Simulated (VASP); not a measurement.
# MnS (Fm-3m) in VASP: a series of runs

Runs on MnS. Level: r2SCAN+D3(BJ). Tasks: single point.

All numbers are computed with VASP 6.6.1; they aren't measurements. Logs are shortened: lines on timing, memory, paths and dates and some standing lists are left out, and cuts for length are marked.

**1. The cell of the first run**

The structure is cubic, space group Fm-3m (No. 225). Conventional cell: a = 5.174 Å, b = 5.174 Å, c = 5.174 Å, α = 90.00°, β = 90.00°, γ = 90.00°. Within 3.4 Å of Mn (site symmetry m-3m) lie 6 S at 2.59 Å. Within 3.4 Å of S (site symmetry m-3m) lie 6 Mn at 2.59 Å.

**2. Single point, r2SCAN+D3(BJ), collinear spin, ferromagnetic start**

Input file POSCAR:

```
MnS
1.0
    0.0000000000      2.5870196075      2.5870196075
    2.5870196075      0.0000000000      2.5870196075
    2.5870196075      2.5870196075      0.0000000000
Mn S
1 1
Direct
    0.0000000000      0.0000000000      0.0000000000
    0.5000000000      0.5000000000      0.5000000000
```

Input file INCAR.step1:

```
SYSTEM = MnS
ALGO     = Normal         ! electronic algorithm
EDIFF    = 1E-4           ! SCF threshold, eV
ENCUT    = 520            ! plane-wave cutoff, eV
GGA      = PE             ! functional
ISMEAR   = -1             ! smearing method
ISPIN    = 2              ! spin polarisation
LASPH    = .True.         ! aspherical terms in the spheres
LCHARG   = .False.        ! write CHGCAR
LMAXMIX  = 4              ! l up to which the mixer works
LREAL    = .False.        ! projectors in reciprocal space
LWAVE    = .True.         ! write WAVECAR
MAGMOM   = 4 0            ! initial moments
NBANDS   = 20             ! bands
NELM     = 150            ! most SCF steps
PREC     = Accurate       ! precision mode
SIGMA    = 0.05           ! smearing width, eV
```

Input file INCAR.step2:

```
SYSTEM = MnS
ALGO     = Normal         ! electronic algorithm
EDIFF    = 1E-7           ! SCF threshold, eV
ENCUT    = 520            ! plane-wave cutoff, eV
ISIF     = 2              ! what is computed and relaxed
ISMEAR   = -1             ! smearing method
ISPIN    = 2              ! spin polarisation
ISTART   = 1            
IVDW     = 12             ! dispersion correction
LASPH    = .True.         ! aspherical terms in the spheres
LCHARG   = .False.        ! write CHGCAR
LMAXMIX  = 4              ! l up to which the mixer works
LMIXTAU  = .True.       
LORBIT   = 11             ! projections on sites
LREAL    = .False.        ! projectors in reciprocal space
LWAVE    = .False.        ! write WAVECAR
MAGMOM   = 4 0            ! initial moments
METAGGA  = R2SCAN         ! meta-GGA
NBANDS   = 20             ! bands
NELM     = 150            ! most SCF steps
PREC     = Accurate       ! precision mode
SIGMA    = 0.05           ! smearing width, eV
VDW_A1   = 0.49484001   
VDW_A2   = 5.73083694   
VDW_S6   = 1.0          
VDW_S8   = 0.78981345
```

Input file KPOINTS:

```
k-points
0
Gamma
  9 9 9
  0 0 0
```

Potentials or basis: VASP PAW PBE potentials, release 64 (Mn_pv, S).

On the command line:

```sh
> cat potpaw_PBE.64/Mn_pv/POTCAR potpaw_PBE.64/S/POTCAR > POTCAR
> cp INCAR.step1 INCAR
> mpirun -np 1 vasp_std > vasp.out
> cp INCAR.step2 INCAR
> mpirun -np 1 vasp_std > vasp.out
```

OUTCAR:

```text
SYSTEM = MnS
   EDIFF = 1E-7
   ENCUT = 520
   ISIF = 2
   ISMEAR = -1
   ISPIN = 2
   ISTART = 1
   IVDW = 12
   LASPH = .True.
   LORBIT = 11
   LREAL = .False.
   METAGGA = R2SCAN
   NELM = 150
   PREC = Accurate
 IVDW          = 12

 ion  position               nearest neighbor table
   1  0.000  0.000  0.000-   2 2.59   2 2.59   2 2.59   2 2.59   2 2.59   2 2.59
   2  0.500  0.500  0.500-   1 2.59   1 2.59   1 2.59   1 2.59   1 2.59   1 2.59

  LATTYP: Found a face centered cubic cell.
 ALAT       =     5.1740392150

  Lattice vectors:

 A1 = (   0.0000000000,   2.5870196075,   2.5870196075)
 A2 = (   2.5870196075,   0.0000000000,   2.5870196075)
 A3 = (   2.5870196075,   2.5870196075,   0.0000000000)

Analysis of symmetry for initial positions (statically):
=====================================================================
 Subroutine PRICEL returns:
 Original cell was already a primitive cell.

 Routine SETGRP: Setting up the symmetry group for a
 face centered cubic supercell.

 Subroutine GETGRP returns: Found 48 space group operations
 (whereof 48 operations were pure point group operations)
 out of a pool of 48 trial point group operations.

The static configuration has the point symmetry O_h .

Analysis of symmetry for dynamics (positions and initial velocities):
=====================================================================
 Subroutine PRICEL returns:
 Original cell was already a primitive cell.

 Routine SETGRP: Setting up the symmetry group for a
 face centered cubic supercell.

 Subroutine GETGRP returns: Found 48 space group operations
 (whereof 48 operations were pure point group operations)
 out of a pool of 48 trial point group operations.

The dynamic configuration has the point symmetry O_h .

Analysis of structural, dynamic, and magnetic symmetry:
=====================================================================
 Subroutine PRICEL returns:
 Original cell was already a primitive cell.

 Routine SETGRP: Setting up the symmetry group for a
 face centered cubic supercell.

 Subroutine GETGRP returns: Found 48 space group operations
 (whereof 48 operations were pure point group operations)
 out of a pool of 48 trial point group operations.

The overall configuration has the point symmetry O_h .

 Subroutine INISYM returns: Found 48 space group operations
 (whereof 48 operations are pure point group operations),
 and found     1 'primitive' translations

----------------------------------------------------------------------------------------

                                     Primitive cell

  volume of cell :      34.6281

  direct lattice vectors                    reciprocal lattice vectors
     0.000000000  2.587019607  2.587019607    -0.193272598  0.193272598  0.193272598
     2.587019607  0.000000000  2.587019607     0.193272598 -0.193272598  0.193272598
     2.587019607  2.587019607  0.000000000     0.193272598  0.193272598 -0.193272598

  length of vectors
     3.658598215  3.658598215  3.658598215     0.334757959  0.334757959  0.334757959

  position of ions in fractional coordinates (direct lattice)
[... 8 lines left out ...]
----------------------------------------------------------------------------------------

 KPOINTS: k-points

Automatic generation of k-mesh.
 Grid dimensions read from file:
 generate k-points for:    9    9    9

 Generating k-lattice:

  Cartesian coordinates                     Fractional coordinates (reciprocal lattice)
    -0.021474733  0.021474733  0.021474733     0.111111111  0.000000000  0.000000000
     0.021474733 -0.021474733  0.021474733     0.000000000  0.111111111  0.000000000
     0.021474733  0.021474733 -0.021474733     0.000000000  0.000000000  0.111111111

  Length of vectors
     0.037195329  0.037195329  0.037195329

  Shift w.r.t. Gamma in fractional coordinates (k-lattice)
     0.000000000  0.000000000  0.000000000

 Subroutine IBZKPT returns following result:
 ===========================================

 Found     35 irreducible k-points:

 Following reciprocal coordinates:
            Coordinates               Weight
  0.000000  0.000000  0.000000      1.000000
  0.111111  0.000000  0.000000      8.000000
  0.222222  0.000000  0.000000      8.000000
  0.333333  0.000000  0.000000      8.000000
  0.444444  0.000000  0.000000      8.000000
  0.111111  0.111111  0.000000      6.000000
[... 16 lines left out ...]
 -0.333333  0.333333  0.000000     12.000000
  0.444444  0.444444  0.000000      6.000000
 [... further k-points ...]
   k-points           NKPTS =     35   k-points in BZ     NKDIM =     35   number of bands    NBANDS=     20
   number of dos      NEDOS =    301   number of ions     NIONS =      2
   total plane-waves  NPLWV =  21952
   dimension x,y,z NGX =    28 NGY =   28 NGZ =   28
   dimension x,y,z NGXF=    56 NGYF=   56 NGZF=   56
   ions per type =               1   1
   NGX,Y,Z   is equivalent  to a cutoff of  12.72, 12.72, 12.72 a.u.
   NGXF,Y,Z  is equivalent  to a cutoff of  25.45, 25.45, 25.45 a.u.
 SYSTEM =  MnS
   PREC   = accura    normal or accurate (medium, high low for compatibility)
   ISTART =      1    job   : 0-new  1-cont  2-samecut
   ICHARG =      0    charge: 1-file 2-atom 10-const
   ISPIN  =      2    spin polarized calculation?
   LNONCOLLINEAR =      F non collinear calculations
   LSORBIT =      F    spin-orbit coupling
   LASPH  =      T    aspherical Exc in radial PAW
   ENCUT  =  520.0 eV  38.22 Ry    6.18 a.u.   6.80  6.80  6.80*2*pi/ulx,y,z
   NELM   =    150;   NELMIN=  2; NELMDL=  0     # of ELM steps
   EDIFF  = 0.1E-06   stopping-criterion for ELM
   LREAL  =      F    real-space projection
   EDIFFG = 0.1E-05   stopping-criterion for IOM
   NSW    =      0    number of steps for IOM
   IBRION =     -1    ionic relax: 0-MD 1-quasi-New 2-CG
   NFREE  =      0    steps in history (QN), initial steepest desc. (CG)
   ISIF   =      2    stress and relaxation
   ISYM   =      2    0-nonsym 1-usesym 2-fastsym
   POTIM  = 0.5000    time-step for ionic-motion
   TEBEG  =    0.0;   TEEND  =   0.0 temperature during run
   PSTRESS=    0.0 pullay stress
   NELECT =      19.0000    total number of electrons
   NUPDOWN=      -1.0000    fix difference up-down
   EMIN   =  10.00;   EMAX   =-10.00  energy-range for DOS
   EFERMI =   0.00;   METHOD = LEGACY
   ISMEAR =    -1;   SIGMA  =   0.05  broadening in eV -4-tet -1-fermi 0-gaus
   EFERMI_NEDOS =   21; number of points for ismear=-14 and -15
   IALGO  =     38    algorithm
   IMIX   =      4    mixing-type and parameters
     AMIX     =   0.40;   BMIX     =  1.00
     AMIX_MAG =   1.60;   BMIX_MAG =  1.00
  volume/ion in A,a.u.               =      17.31       116.84
  Fermi-wavevector in a.u.,A,eV,Ry     =   1.340241  2.532689 24.439419  1.796247
  Thomas-Fermi vector in A             =   2.468570
   LORBIT       =     11    0 simple, 1 ext, 2 COOP (PROOUT), +10 PAW based schemes
   METAGGA = R2SCAN    functional components
   LHFCALC =     F    Hartree Fock is set to
   AEXX    =    0.0000 exact exchange contribution
   IVDW    =    12    specifies the selected vdW correction
   LEPSILON=     F    determine dielectric tensor
   LRPA    =     F    only Hartree local field effects (RPA)
 spin polarized calculation
  energy-cutoff  :      520.00
  volume of cell :       34.63
 maximum number of plane-waves:       944
   NGX = 13   NGY = 13   NGZ = 13

 number of electron      18.9999994 magnetization       4.9573869

 Free energy of the ion-electron system (eV)
  ---------------------------------------------------
  ext. energy  EPLUGINS =         0.00000000
  ---------------------------------------------------
  free energy    TOTEN  =       -24.87129370 eV

  energy without entropy =      -24.86791143  energy(sigma->0) =      -24.86960256

 E-fermi :   6.9428     XC(G=0): -11.3240

 val. band max:        6.9098801405   @ k =   0.4444   0.0000   0.0000
 cond. band min:       6.9707072927   @ k =  -0.4444   0.4444   0.0000
 fundamental gap:      0.0608271522
 Fermi energy:         6.9427508515

 spin component 1

 k-point     1 :       0.0000    0.0000    0.0000
  band No.  band energies     occupation
      1     -46.3644      1.00000
      2     -46.3644      1.00000
      3     -46.3643      1.00000
      4      -8.5219      1.00000
      5       2.8135      1.00000
      6       2.8135      1.00000
[... 12 lines left out ...]
     19      19.0866      0.00000
     20      19.7522      0.00000
[... 507 lines left out ...]
 k-point    24 :       0.4444    0.4444    0.0000
  band No.  band energies     occupation
      1     -46.3718      1.00000
      2     -46.3675      1.00000
      3     -46.3675      1.00000
      4      -7.0365      1.00000
      5       0.5348      1.00000
      6       2.3479      1.00000
[... 12 lines left out ...]
     19      22.2246      0.00000
     20      22.2246      0.00000

 [... further k-points ...]

 spin component 2

 k-point     1 :       0.0000    0.0000    0.0000
  band No.  band energies     occupation
      1     -40.1422      1.00000
      2     -40.1422      1.00000
      3     -40.1421      1.00000
      4      -8.1580      1.00000
      5       5.1345      1.00000
      6       5.1345      1.00000
[... 12 lines left out ...]
     19      20.5454      0.00000
     20      22.0787      0.00000
[... 507 lines left out ...]
 k-point    24 :       0.4444    0.4444    0.0000
  band No.  band energies     occupation
      1     -40.1537      1.00000
      2     -40.1471      1.00000
      3     -40.1470      1.00000
      4      -6.6256      1.00000
      5       1.0141      1.00000
      6       3.5168      1.00000
[... 12 lines left out ...]
     19      23.0364      0.00000
     20      23.0364      0.00000

 [... further k-points ...]

------------------------ aborting loop because EDIFF is reached ----------------------------------------

 Edisp (eV)   -0.39179

 E8    (eV) :    -0.1246

  FORCE on cell =-STRESS in cart. coord.  units (eV):
  Direction    XX          YY          ZZ          XY          YZ          ZX
  --------------------------------------------------------------------------------------
  -------------------------------------------------------------------------------------
  Total       0.03382     0.03382     0.03382     0.00000    -0.00000     0.00000
  in kB       1.56462     1.56462     1.56462     0.00000    -0.00000     0.00000
  external pressure =        1.56 kB  Pullay stress =        0.00 kB

 VOLUME and BASIS-vectors are now :
 -----------------------------------------------------------------------------
  energy-cutoff  :      520.00
  volume of cell :       34.63
      direct lattice vectors                 reciprocal lattice vectors
     0.000000000  2.587019607  2.587019607    -0.193272598  0.193272598  0.193272598
     2.587019607  0.000000000  2.587019607     0.193272598 -0.193272598  0.193272598
     2.587019607  2.587019607  0.000000000     0.193272598  0.193272598 -0.193272598

 POSITION                                       TOTAL-FORCE (eV/Angst)
 -----------------------------------------------------------------------------------
      0.00000      0.00000      0.00000         0.000000     -0.000000     -0.000000
      2.58702      2.58702      2.58702         0.000000      0.000000      0.000000
 -----------------------------------------------------------------------------------
    total drift:                               -0.000000      0.000000      0.000000

  FREE ENERGIE OF THE ION-ELECTRON SYSTEM (eV)
  ---------------------------------------------------
  free  energy   TOTEN  =       -25.2630867201 eV

  energy  without entropy=      -25.2597044447  energy(sigma->0) =      -25.26139558

 total charge

# of ion       s       p       d       tot
------------------------------------------
    1        0.224   6.168   4.906  11.298
    2        1.311   2.485   0.000   3.796
--------------------------------------------------
tot          1.534   8.653   4.906  15.093

 magnetization (x)

# of ion       s       p       d       tot
------------------------------------------
    1        0.051   0.039   4.387   4.476
    2        0.030   0.109   0.000   0.139
--------------------------------------------------
tot          0.081   0.147   4.387   4.615
```

Wall time 6.3 min (1 thread of Intel Xeon Platinum 8375C at 2.90GHz (Ice Lake), shared host); peak memory 0.21 GiB.

What came out:

```
Free energy                                           : -25.2631 eV
Pressure                                              : 0.2 GPa
Net moment                                            : 4.96 μB per cell
Site moments                                          : Mn +4.48; S +0.14 μB
Valence electrons inside the program's atomic spheres : Mn 11.30; S 3.80
Dispersion energy per atom                            : -0.196 eV
```

Levels at points of the mesh, in eV from the Fermi level:
Spin up:
```tsv
k point	band 10	band 11	band 12	band 13	band 14	band 15
(0.00, 0.00, 0.00)	-2.15	-2.15	-2.15	2.19	8.79	8.79
```
Spin down:
```csv
k point,band 3,band 4,band 5,band 6,band 7,band 8,band 9,band 10,band 11,band 12
"(0.00, 0.00, 0.00)",-47.08,-15.10,-1.81,-1.81,-1.81,0.98,0.98,0.98,1.00,1.00
```

Caveat: the PAW data sets were made with another functional, which shifts forces and pressure a little; a cell with one magnetic atom can't hold antiferromagnetic order, which such compounds often take; semilocal functionals often make such compounds metallic where correlation or magnetic order opens a gap, which also shifts bond lengths; pairwise dispersion overbinds metals, which lowers pressure and volume.

**3. Single point, r2SCAN+D3(BJ), collinear spin, ferromagnetic start**

This run uses another cell than the first one, of 17.67 Å³/atom, 1.020 times its volume.

Input file POSCAR:

```
MnS
1.0
    0.0000000000      2.6045000000      2.6045000000
    2.6045000000      0.0000000000      2.6045000000
    2.6045000000      2.6045000000      0.0000000000
Mn S
1 1
Direct
    0.0000000000      0.0000000000      0.0000000000
    0.5000000000      0.5000000000      0.5000000000
```

Input file INCAR.step1:

```
SYSTEM = MnS
ALGO = Normal
EDIFF = 1E-4
ENCUT = 520
GGA = PE
ISMEAR = -1
ISPIN = 2
LASPH = .TRUE.
LCHARG = .FALSE.
LMAXMIX = 4
LREAL = .FALSE.
LWAVE = .TRUE.
MAGMOM = 4 0
NBANDS = 20
NELM = 150
PREC = Accurate
SIGMA = 0.05
```

Input file INCAR.step2:

```
SYSTEM = MnS
ALGO = Normal
EDIFF = 1E-6
ENCUT = 520
ISIF = 2
ISMEAR = -1
ISPIN = 2
ISTART = 1
IVDW = 12
LASPH = .TRUE.
LCHARG = .FALSE.
LMAXMIX = 4
LMIXTAU = .TRUE.
LORBIT = 11
LREAL = .FALSE.
LWAVE = .FALSE.
MAGMOM = 4 0
METAGGA = R2SCAN
NBANDS = 20
NELM = 150
PREC = Accurate
SIGMA = 0.05
VDW_A1 = 0.49484001
VDW_A2 = 5.73083694
VDW_S6 = 1.0
VDW_S8 = 0.78981345
```

Input file KPOINTS:

```
k-points
0
G
  9 9 9
  0 0 0
```

Potentials or basis: VASP PAW PBE potentials, release 64 (Mn_pv, S).

On the command line:

```sh
> cat potpaw_PBE.64/Mn_pv/POTCAR potpaw_PBE.64/S/POTCAR > POTCAR
> cp INCAR.step1 INCAR
> mpirun -np 1 vasp_std > vasp.out
> cp INCAR.step2 INCAR
> mpirun -np 1 vasp_std > vasp.out
```

It took 5.4 min on 1 thread of Intel Xeon Platinum 8375C at 2.90GHz (Ice Lake), shared host; peak memory 0.21 GiB.

The run converged. Its results:

- Free energy: -25.2604 eV
- Pressure: -1.3 GPa
- Band gap on the k mesh: zero (filled and empty bands overlap)
- Net moment: 4.98 μB per cell
- Site moments: Mn +4.50; S +0.14 μB
- Valence electrons inside the program's atomic spheres: Mn 11.28; S 3.79
- Dispersion energy per atom: -0.192 eV

Levels at points of the mesh, in eV from the Fermi level:
Spin up:
```csv
k point,band 8,band 9,band 10,band 11,band 12,band 13,band 14,band 15,band 16,band 17
"(0.00, 0.00, 0.00)",-4.03,-4.03,-2.10,-2.10,-2.10,2.05,8.77,8.77,8.77,11.05
```
Spin down:
| k point | band 4 | band 5 | band 6 | band 7 | band 8 | band 9 | band 10 | band 11 |
| --- | --- | --- | --- | --- | --- | --- | --- | --- |
| (0.00, 0.00, 0.00) | -14.94 | -1.76 | -1.76 | -1.76 | 1.06 | 1.06 | 1.06 | 1.07 |

Caveat: the PAW data sets were made with another functional, which shifts forces and pressure a little; a cell with one magnetic atom can't hold antiferromagnetic order, which such compounds often take; semilocal functionals often make such compounds metallic where correlation or magnetic order opens a gap, which also shifts bond lengths; pairwise dispersion overbinds metals, which lowers pressure and volume. With open d or f shells a metallic result of r2SCAN can be an artefact of self-interaction; +U or a hybrid may open a gap.

(Part 1 of 2 ends here.)
